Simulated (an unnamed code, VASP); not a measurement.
# Au in VASP and in the unnamed code

```xyz
1
Lattice="-1.5910 1.5910 1.7899 1.5910 -1.5910 1.7899 1.5910 1.5910 -1.7899" Properties=species:S:1:pos:R:3 pbc="T T T"
Au    0.0000    0.0000    0.0000
```

Change from the starting cell: strain -0.040 along x and y, +0.080 along z, atoms carried along.

Alike in both runs: task single point; functional r2SCAN; k mesh 24 × 24 × 24; occupations gaussian, width 0.15 eV; no spin polarisation.

|  | VASP | unnamed code |
| --- | --- | --- |
| version | VASP 6.6.1 | unnamed code |
| potentials or method | VASP PAW PBE potentials, release 64 (Au) | scalar-relativistic, plane waves, PAW |
| plane-wave cutoff (eV) | 520 | 500 |
| valence electrons in the cell | 11 | 19 |

|  | VASP | unnamed code | unnamed code less VASP |
| --- | --- | --- | --- |
| gap on the k mesh at the Fermi level (eV) | none | none | - |
| pressure (GPa) | -3.9 | -4.1 | -0.22 |
| traceless stress, the component that is largest in VASP (GPa) | 0.55 | 0.52 | -0.027 |

VASP's potentials were made for PBE, not for r2SCAN. A gap of «none» marks a metal or a gap that the smearing closes. With one functional, cell and mesh, what is left measures potentials, basis and numerics. VASP's potentials hold 11 valence electrons a cell and the unnamed code's 19, so a difference there can come from the potentials and not from the codes.

Neither program's run includes spin-orbit coupling.

Time and hardware:

- unnamed code: 10 s of wall time on 1 thread of an AMD EPYC 9R45 (Zen 5), started by `dft run input.yaml --threads 1 --pin off --max-ram 2560MiB --backend cpu --events-out ev --progress --plain --runs-dir out`.

Each run was timed once on a host shared with other jobs, which can slow it. A run may also have computed things that aren't shown. The unnamed code was a development build. These times show the scale of the cost.
